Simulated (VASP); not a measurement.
# CuO (Cccm) in VASP: single point with PBE+U

Aim: the single point of CuO with PBE+U.

Everything below comes from runs of VASP 6.6.1. Logs are shortened: lines on timing, memory, paths and dates and some standing lists are left out, and cuts for length are marked.

## Step 1: The cell of the first run

The structure is orthorhombic, space group Cccm (No. 66). The conventional cell has a = 3.982 Å, b = 4.307 Å, c = 5.156 Å, α = 90.00°, β = 90.00°, γ = 90.00°. Within 2.6 Å of Cu (site symmetry 2/m) lie 4 O at 1.95 Å. O (site symmetry 222) has 4 Cu at 1.95 Å and 2 O at 2.58 Å within 2.6 Å.

## Step 2: Single point, PBE+U

POSCAR reads:

```
CuO
1.0
    1.9909680000     -2.1535500000      0.0000000000
    1.9909680000      2.1535500000      0.0000000000
    0.0000000000      0.0000000000      5.1559280000
Cu O
2 2
Direct
    0.5000000000      0.0000000000      0.0000000000
    0.0000000000      0.5000000000      0.5000000000
    0.5000000000      0.5000000000      0.2500000000
    0.5000000000      0.5000000000      0.7500000000
```

INCAR.step1 reads:

```
SYSTEM = CuO
ALGO = Normal ; EDIFF = 1E-6
ENCUT = 610 ; GGA = PE
GGA_COMPAT = .FALSE. ; ISIF = 2
ISMEAR = -1 ; LASPH = .TRUE.
LCHARG = .TRUE. ; LDAU = .TRUE.
LDAUJ = 0 0 ; LDAUL = 2 -1
LDAUPRINT = 1 ; LDAUTYPE = 2
LDAUU = 1 0 ; LMAXMIX = 4
LORBIT = 11 ; LREAL = .FALSE.
LWAVE = .FALSE. ; NBANDS = 33
NEDOS = 2001 ; NELM = 200
PREC = Accurate ; SIGMA = 0.05
```

KPOINTS.step1 reads:

```
k-points
0
G
  9 9 5
  0 0 0
```

INCAR.step2 reads:

```
SYSTEM = CuO
ALGO = Normal ; EDIFF = 1E-6
ENCUT = 610 ; GGA = PE
GGA_COMPAT = .FALSE. ; ICHARG = 11
ISIF = 2 ; ISMEAR = -5
LASPH = .TRUE. ; LCHARG = .FALSE.
LDAU = .TRUE. ; LDAUJ = 0 0
LDAUL = 2 -1 ; LDAUPRINT = 1
LDAUTYPE = 2 ; LDAUU = 1 0
LMAXMIX = 4 ; LORBIT = 11
LREAL = .FALSE. ; LWAVE = .FALSE.
NEDOS = 2001 ; NELM = 200
PREC = Accurate ; SIGMA = 0.05
```

KPOINTS.step2 reads:

```
k-points
0
G
  14 14 8
  0 0 0
```

Potentials or basis: VASP PAW PBE potentials, release 64 (Cu_sv_GW, O).

Started as:

```sh
$ cat potpaw_PBE.64/Cu_sv_GW/POTCAR potpaw_PBE.64/O/POTCAR > POTCAR
$ cp INCAR.step1 INCAR
$ cp KPOINTS.step1 KPOINTS
$ mpirun -np 1 vasp_std > vasp.out
$ cp INCAR.step2 INCAR
$ cp KPOINTS.step2 KPOINTS
$ mpirun -np 1 vasp_std > vasp.out
```

OUTCAR:

```text
SYSTEM = CuO
   EDIFF = 1E-6
   ENCUT = 610
   GGA = PE
   ICHARG = 11
   ISIF = 2
   ISMEAR = -5
   LASPH = .TRUE.
   LORBIT = 11
   LREAL = .FALSE.
   NELM = 200
   PREC = Accurate

 ion  position               nearest neighbor table
   1  0.500  0.000  0.000-   3 1.95   4 1.95   3 1.95   4 1.95
   2  0.000  0.500  0.500-   3 1.95   4 1.95   3 1.95   4 1.95
   3  0.500  0.500  0.250-   1 1.95   2 1.95   1 1.95   2 1.95
   4  0.500  0.500  0.750-   1 1.95   2 1.95   1 1.95   2 1.95

  LATTYP: Found a base centered orthorhombic cell.
 ALAT       =     3.9819360000
 B/A-ratio  =     1.0816597755
 C/A-ratio  =     1.2948294498

  Lattice vectors:

 A1 = (   1.9909680000,  -2.1535500000,   0.0000000000)
 A2 = (   1.9909680000,   2.1535500000,   0.0000000000)
 A3 = (   0.0000000000,   0.0000000000,   5.1559280000)

Analysis of symmetry for initial positions (statically):
=====================================================================
 Subroutine PRICEL returns:
 Original cell was already a primitive cell.

 Routine SETGRP: Setting up the symmetry group for a
 base centered orthorhombic supercell.

 Subroutine GETGRP returns: Found  8 space group operations
 (whereof  4 operations were pure point group operations)
 out of a pool of  8 trial point group operations.

The static configuration has the point symmetry C_2h.
 The point group associated with its full space group is D_2h.

Analysis of symmetry for dynamics (positions and initial velocities):
=====================================================================
 Subroutine PRICEL returns:
 Original cell was already a primitive cell.

 Routine SETGRP: Setting up the symmetry group for a
 base centered orthorhombic supercell.

 Subroutine GETGRP returns: Found  8 space group operations
 (whereof  4 operations were pure point group operations)
 out of a pool of  8 trial point group operations.

The dynamic configuration has the point symmetry C_2h.
 The point group associated with its full space group is D_2h.

 Subroutine INISYM returns: Found  8 space group operations
 (whereof  4 operations are pure point group operations),
 and found     1 'primitive' translations

----------------------------------------------------------------------------------------

                                     Primitive cell

  volume of cell :      44.2136

  direct lattice vectors                    reciprocal lattice vectors
     1.990968000 -2.153550000  0.000000000     0.251134122 -0.232174781  0.000000000
     1.990968000  2.153550000  0.000000000     0.251134122  0.232174781  0.000000000
     0.000000000  0.000000000  5.155928000     0.000000000  0.000000000  0.193951506

  length of vectors
     2.932870809  2.932870809  5.155928000     0.342013854  0.342013854  0.193951506

  position of ions in fractional coordinates (direct lattice)
     0.500000000  0.000000000  0.000000000
     0.000000000  0.500000000  0.500000000
     0.500000000  0.500000000  0.250000000
     0.500000000  0.500000000  0.750000000

  ion indices of the primitive-cell ions
   primitive index   ion index
                 1           1
                 2           2
                 3           3
                 4           4

----------------------------------------------------------------------------------------

 KPOINTS: k-points

Automatic generation of k-mesh.
 Grid dimensions read from file:
 generate k-points for:   14   14    8

 Generating k-lattice:

  Cartesian coordinates                     Fractional coordinates (reciprocal lattice)
[... 103 lines left out ...]
atom =   1  type =  1  l = 2

 onsite density matrix

spin component  1

  0.9056  0.0000 -0.0193  0.0000  0.0008
  0.0000  0.8318  0.0000 -0.0946  0.0000
 -0.0193  0.0000  0.9392  0.0000  0.0005
  0.0000 -0.0946  0.0000  0.8467  0.0000
  0.0008  0.0000  0.0005  0.0000  0.9332

spin component  2

  0.9056  0.0000 -0.0193  0.0000  0.0008
  0.0000  0.8318  0.0000 -0.0946  0.0000
 -0.0193  0.0000  0.9392  0.0000  0.0005
  0.0000 -0.0946  0.0000  0.8467  0.0000
  0.0008  0.0000  0.0005  0.0000  0.9332

 occupancies and eigenvectors

  o =  0.7444  v = -0.0000 -0.7343 -0.0000 -0.6788  0.0000  0.0000  0.0000  0.0000  0.0000  0.0000      0.0000  0.0000  0.0000  0.0000  0.0000  0.0000  0.0000  0.0000  0.0000  0.0000
  o =  0.7444  v =  0.0000  0.0000  0.0000  0.0000  0.0000 -0.0000 -0.7343 -0.0000 -0.6788  0.0000      0.0000  0.0000  0.0000  0.0000  0.0000  0.0000  0.0000  0.0000  0.0000  0.0000
  o =  0.8967  v =  0.9097  0.0000  0.4144 -0.0000 -0.0262  0.0000  0.0000  0.0000  0.0000  0.0000      0.0000  0.0000  0.0000  0.0000  0.0000  0.0000  0.0000  0.0000  0.0000  0.0000
  o =  0.8967  v =  0.0000  0.0000  0.0000  0.0000  0.0000  0.9097  0.0000  0.4144 -0.0000 -0.0262      0.0000  0.0000  0.0000  0.0000  0.0000  0.0000  0.0000  0.0000  0.0000  0.0000
  o =  0.9332  v = -0.0280  0.0000 -0.0017 -0.0000 -0.9996  0.0000  0.0000  0.0000  0.0000  0.0000      0.0000  0.0000  0.0000  0.0000  0.0000  0.0000  0.0000  0.0000  0.0000  0.0000
  o =  0.9332  v =  0.0000  0.0000  0.0000  0.0000  0.0000 -0.0280  0.0000 -0.0017 -0.0000 -0.9996      0.0000  0.0000  0.0000  0.0000  0.0000  0.0000  0.0000  0.0000  0.0000  0.0000
  o =  0.9341  v = -0.0000  0.6788  0.0000 -0.7343  0.0000  0.0000  0.0000  0.0000  0.0000  0.0000      0.0000  0.0000  0.0000  0.0000  0.0000  0.0000  0.0000  0.0000  0.0000  0.0000
  o =  0.9341  v =  0.0000  0.0000  0.0000  0.0000  0.0000 -0.0000  0.6788  0.0000 -0.7343  0.0000      0.0000  0.0000  0.0000  0.0000  0.0000  0.0000  0.0000  0.0000  0.0000  0.0000
  o =  0.9480  v =  0.0000  0.0000  0.0000  0.0000  0.0000 -0.4143 -0.0000  0.9101  0.0000  0.0101      0.0000  0.0000  0.0000  0.0000  0.0000  0.0000  0.0000  0.0000  0.0000  0.0000
  o =  0.9480  v = -0.4143 -0.0000  0.9101  0.0000  0.0101  0.0000  0.0000  0.0000  0.0000  0.0000      0.0000  0.0000  0.0000  0.0000  0.0000  0.0000  0.0000  0.0000  0.0000  0.0000

atom =   2  type =  1  l = 2

 onsite density matrix

spin component  1

  0.9056  0.0000  0.0193  0.0000 -0.0008
  0.0000  0.8318  0.0000  0.0946  0.0000
  0.0193  0.0000  0.9392  0.0000  0.0005
  0.0000  0.0946  0.0000  0.8467  0.0000
 -0.0008  0.0000  0.0005  0.0000  0.9332

spin component  2

  0.9056  0.0000  0.0193  0.0000 -0.0008
  0.0000  0.8318  0.0000  0.0946  0.0000
  0.0193  0.0000  0.9392  0.0000  0.0005
  0.0000  0.0946  0.0000  0.8467  0.0000
 -0.0008  0.0000  0.0005  0.0000  0.9332

 occupancies and eigenvectors

  o =  0.7444  v =  0.0000  0.7343 -0.0000 -0.6788  0.0000  0.0000  0.0000  0.0000  0.0000  0.0000      0.0000  0.0000  0.0000  0.0000  0.0000  0.0000  0.0000  0.0000  0.0000  0.0000
  o =  0.7444  v =  0.0000  0.0000  0.0000  0.0000  0.0000  0.0000  0.7343 -0.0000 -0.6788  0.0000      0.0000  0.0000  0.0000  0.0000  0.0000  0.0000  0.0000  0.0000  0.0000  0.0000
  o =  0.8967  v =  0.9097  0.0000 -0.4144  0.0000  0.0262  0.0000  0.0000  0.0000  0.0000  0.0000      0.0000  0.0000  0.0000  0.0000  0.0000  0.0000  0.0000  0.0000  0.0000  0.0000
  o =  0.8967  v =  0.0000  0.0000  0.0000  0.0000  0.0000  0.9097  0.0000 -0.4144  0.0000  0.0262      0.0000  0.0000  0.0000  0.0000  0.0000  0.0000  0.0000  0.0000  0.0000  0.0000
  o =  0.9332  v =  0.0280 -0.0000 -0.0017 -0.0000 -0.9996  0.0000  0.0000  0.0000  0.0000  0.0000      0.0000  0.0000  0.0000  0.0000  0.0000  0.0000  0.0000  0.0000  0.0000  0.0000
  o =  0.9332  v =  0.0000  0.0000  0.0000  0.0000  0.0000  0.0280 -0.0000 -0.0017 -0.0000 -0.9996      0.0000  0.0000  0.0000  0.0000  0.0000  0.0000  0.0000  0.0000  0.0000  0.0000
  o =  0.9341  v =  0.0000 -0.6788  0.0000 -0.7343  0.0000  0.0000  0.0000  0.0000  0.0000  0.0000      0.0000  0.0000  0.0000  0.0000  0.0000  0.0000  0.0000  0.0000  0.0000  0.0000
  o =  0.9341  v =  0.0000  0.0000  0.0000  0.0000  0.0000  0.0000 -0.6788  0.0000 -0.7343  0.0000      0.0000  0.0000  0.0000  0.0000  0.0000  0.0000  0.0000  0.0000  0.0000  0.0000
  o =  0.9480  v =  0.0000  0.0000  0.0000  0.0000  0.0000 -0.4143 -0.0000 -0.9101 -0.0000 -0.0101      0.0000  0.0000  0.0000  0.0000  0.0000  0.0000  0.0000  0.0000  0.0000  0.0000
  o =  0.9480  v = -0.4143 -0.0000 -0.9101 -0.0000 -0.0101  0.0000  0.0000  0.0000  0.0000  0.0000      0.0000  0.0000  0.0000  0.0000  0.0000  0.0000  0.0000  0.0000  0.0000  0.0000

 number of electron      49.9999997 magnetization

 Free energy of the ion-electron system (eV)
  ---------------------------------------------------
  ext. energy  EPLUGINS =         0.00000000
  ---------------------------------------------------
  free energy    TOTEN  =       -18.94221538 eV

  energy without entropy =      -18.94221538  energy(sigma->0) =      -18.94221538

 E-fermi :   4.9044     XC(G=0): -11.6621

 val. band max:        4.9221514631   @ k =  -0.4286   0.0714   0.1250
 cond. band min:       4.8738516568   @ k =   0.0714   0.0714   0.5000
 fundamental gap:     -0.0482998063
 Fermi energy:         4.9044436817

 k-point     1 :       0.0000    0.0000    0.0000
  band No.  band energies     occupation
      1    -107.5567      2.00000
      2    -107.5562      2.00000
      3     -65.0782      2.00000
      4     -65.0780      2.00000
      5     -65.0490      2.00000
      6     -65.0433      2.00000
[... 781 lines left out ...]
     29      13.9679      0.00000
     30      14.6112      0.00000

 [... further k-points ...]
[... 5 lines left out ...]
  --------------------------------------------------------------------------------------
  -------------------------------------------------------------------------------------
  Total        0.2350705     -0.0516383      0.0923805      0.0000000      0.0000000      0.0000000
  in kB        8.5182943     -1.8712270      3.3476108      0.0000000      0.0000000      0.0000000
  external PRESSURE =       3.3315593 kB  Pullay stress =       0.0000000 kB

 VOLUME and BASIS-vectors are now :
 -----------------------------------------------------------------------------
  energy-cutoff  :      610.00
  volume of cell :       44.21
      direct lattice vectors                 reciprocal lattice vectors
     1.990968000 -2.153550000  0.000000000     0.251134122 -0.232174781  0.000000000
     1.990968000  2.153550000  0.000000000     0.251134122  0.232174781  0.000000000
     0.000000000  0.000000000  5.155928000     0.000000000  0.000000000  0.193951506

 POSITION                                       TOTAL-FORCE (eV/Angst)
 -----------------------------------------------------------------------------------
      0.99548     -1.07678      0.00000         0.000000     -0.000000      0.000000
      0.99548      1.07678      2.57796        -0.000000     -0.000000      0.000000
      1.99097      0.00000      1.28898        -0.000000      0.000000      0.000000
      1.99097      0.00000      3.86695        -0.000000     -0.000000      0.000000
 -----------------------------------------------------------------------------------
    total drift:                                0.000000      0.000000     -0.000000

  FREE ENERGIE OF THE ION-ELECTRON SYSTEM (eV)
  ---------------------------------------------------
  free  energy   TOTEN  =       -18.9422153844 eV

  energy  without entropy=      -18.9422153844  energy(sigma->0) =      -18.94221538

 total charge

# of ion       s       p       d       f       tot
--------------------------------------------------
    1        2.249   6.387   8.887   0.012  17.534
    2        2.249   6.387   8.887   0.012  17.534
    3        1.573   3.379   0.000   0.000   4.953
    4        1.573   3.379   0.000   0.000   4.953
--------------------------------------------------
tot          7.645  19.532  17.774   0.023  44.974
```

Run time: 6.4 min. Hardware: 1 thread of Intel Xeon Platinum 8488C (Sapphire Rapids), shared host; peak memory 0.53 GiB.

What came out:

```yaml
Valence_electrons_inside_the_program's_atomic_spheres: Cu 17.53; O 4.95
```

Levels at points of the mesh, in eV from the Fermi level:
```
           k point  band 23  band 24  band 25  band 26  band 27  band 28
(0.00, 0.00, 0.00)    -2.50    -2.08     0.56     0.75     1.38     6.12
(0.50, 0.00, 0.00)    -1.71    -1.63     0.22     0.46     3.70     5.90
(0.50, 0.50, 0.00)    -1.61    -1.36    -1.30     1.13     2.20     7.24
(0.00, 0.00, 0.50)    -1.68    -1.68     0.12     0.12     3.47     3.47
(0.50, 0.00, 0.50)    -2.17    -1.95    -0.19     0.65     4.34     5.89
(0.50, 0.50, 0.50)    -1.55    -1.55    -0.50    -0.50     4.05     4.05
```

Eigenvalues of the final occupation matrices:
```tsv
site	spin	trace	eigenvalues
site 1 d	1	4.46	0.74 0.90 0.93 0.93 0.95
site 1 d	2	4.46	0.74 0.90 0.93 0.93 0.95
site 2 d	1	4.46	0.74 0.90 0.93 0.93 0.95
site 2 d	2	4.46	0.74 0.90 0.93 0.93 0.95
```

Caveat: U without spin polarisation on a metal has little footing.
